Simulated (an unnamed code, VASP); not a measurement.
## ZnCd3Te4: VASP beside the unnamed code

File INCAR:

```
SYSTEM = ZnCd3Te4
PREC = Accurate
ENCUT = 450
EDIFF = 1E-7
ISMEAR = 0
SIGMA = 0.02
LREAL = .FALSE.
LASPH = .TRUE.
NELM = 120
ALGO = Normal
ISIF = 2
LWAVE = .FALSE.
LCHARG = .FALSE.
GGA = PE
IBRION = 2
NSW = 50
EDIFFG = -0.01
GGA_COMPAT = .FALSE.
NELMIN = 4
```

KPOINTS

```
Automatic mesh
0
G
  4 4 4
  0 0 0
```

Contents of POSCAR:

```
ZnCd3Te4
1.0
    6.6350277646      0.0000000000      0.0000000000
    0.0000000000      6.6350277646      0.0000000000
    0.0000000000      0.0000000000      6.6350277646
Zn Cd Te
1 3 4
Direct
    0.0000000000      0.0000000000      0.0000000000
    0.0000000000      0.5000000000      0.5000000000
    0.5000000000      0.0000000000      0.5000000000
    0.5000000000      0.5000000000      0.0000000000
    0.7603282597      0.7603282597      0.2396717403
    0.7603282597      0.2396717403      0.7603282597
    0.2396717403      0.7603282597      0.7603282597
    0.2396717403      0.2396717403      0.2396717403
```

Input for the unnamed code:

```yaml
crystal:
  lattice:
    - [6.6350277646, 0.0, 0.0]
    - [0.0, 6.6350277646, 0.0]
    - [0.0, 0.0, 6.6350277646]
  atoms:
    - { symbol: Zn, position: [0.0, 0.0, 0.0] }
    - { symbol: Cd, position: [0.0, 0.5, 0.5] }
    - { symbol: Cd, position: [0.5, 0.0, 0.5] }
    - { symbol: Cd, position: [0.5, 0.5, 0.0] }
    - { symbol: Te, position: [0.7603282597, 0.7603282597, 0.2396717403] }
    - { symbol: Te, position: [0.7603282597, 0.2396717403, 0.7603282597] }
    - { symbol: Te, position: [0.2396717403, 0.7603282597, 0.7603282597] }
    - { symbol: Te, position: [0.2396717403, 0.2396717403, 0.2396717403] }
basis:
  ecutwfc: 420
kpoints:
  mp_grid: { grid: [4, 4, 4] }
hamiltonian:
  xc: pbe
scf:
  occupations: { method: gaussian, width: 0.02 }
output:
  forces: true
  stress: true
  eigenvalues: true
relax:
  adjacent_minimum: "off"
  f_tol: 0.01
  max_steps: 30
```

Alike in both runs: task relaxation of the atoms; functional PBE; k mesh 4 × 4 × 4; occupations gaussian, width 0.02 eV; no spin polarisation.

|  | VASP | unnamed code |
| --- | --- | --- |
| version | VASP 6.6.1 | unnamed code |
| potentials or method | VASP PAW PBE potentials, release 64 (Zn, Cd, Te) | scalar-relativistic, plane waves, PAW |
| plane-wave cutoff (eV) | 450 | 420 |
| valence electrons in the cell | 72 | 136 |

|  | VASP | unnamed code | unnamed code less VASP |
| --- | --- | --- | --- |
| gap on the k mesh at the Fermi level, each at its own relaxed structure (eV) | 0.48 | 0.48 | +0.003 |

VASP's potentials hold 72 valence electrons a cell and the unnamed code's 136, so a difference there can come from the potentials and not from the codes. The unnamed code's warnings: stress scf threshold loose.

Neither program's run includes spin-orbit coupling.

Time and hardware:

|  | VASP | unnamed code |
| --- | --- | --- |
| wall time | not given | 36 s |
| run on | 1 core | 1 thread |
| processor | Intel Xeon Platinum 8259CL (Skylake/Cascade Lake) | Intel Xeon at 2.7 GHz |
| launch command | `mpirun -np 1 vasp_std > vasp.out` | `dft run input.yaml --threads 1 --pin off --max-ram 2560MiB --backend cpu --events-out ev --progress --plain --runs-dir out` |

Each run was timed once on a host shared with other jobs, which can slow it. The unnamed code's time covers its whole relaxation, of 2 steps. The unnamed code was a development build. These times show the scale of the cost.
